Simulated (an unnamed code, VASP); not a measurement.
# One calculation of SnSeBr, two programs

```
Sn Br Se
1.0
     3.81100    0.00000    0.00000
    -1.90550    3.30042    0.00000
     0.00000    0.00000    6.13600
Sn Br Se
1 1 1
Direct
  0.00000 0.00000 0.00000
  0.33333 0.66667 0.24900
  0.66667 0.33333 0.75100
```

Alike in both runs: task single point; functional LDA; k mesh 6 × 6 × 4; occupations fermi-dirac, width 0.0272 eV; no spin polarisation.

|  | VASP | unnamed code |
| --- | --- | --- |
| version | VASP 6.6.1 | unnamed code |
| potentials or method | VASP PAW LDA potentials, release 64 (Sn_d, Br, Se), cutoff 400 eV | all-electron LAPW, scalar-relativistic |

|  | VASP | unnamed code | unnamed code less VASP |
| --- | --- | --- | --- |
| pressure (GPa) | 8.1 | 8.0 | -0.12 |
| traceless stress, the component that is largest in VASP (GPa) | 0.15 | 0.17 | +0.025 |
| rms of the force components (eV/Å) | 1.142 | 1.133 | -0.0089 |

LDA's correlation is that of Perdew and Zunger in VASP and of Perdew and Wang (1992) in the unnamed code. Atom by atom the forces differ by 0.012 eV/Å (rms over components). The unnamed code ran all-electron here, and VASP with PAW potentials.

Cost of the runs:

|  | VASP | unnamed code |
| --- | --- | --- |
| wall time | not given | 26 s |
| run on | 1 core | 1 thread |
| processor | Intel Xeon 8259CL | Intel Xeon Platinum 8488C (Sapphire Rapids) |
| launch command | `mpirun -np 1 vasp_std > vasp.out` | `dft run input.yaml --threads 1 --pin off --max-ram 2560MiB --backend cpu --events-out ev --progress --plain --runs-dir out` |

Each time is that of a single run on a host shared with other jobs, which can slow it. A time includes anything else that the run computed. The unnamed code was a development build. These times show the scale of the cost.
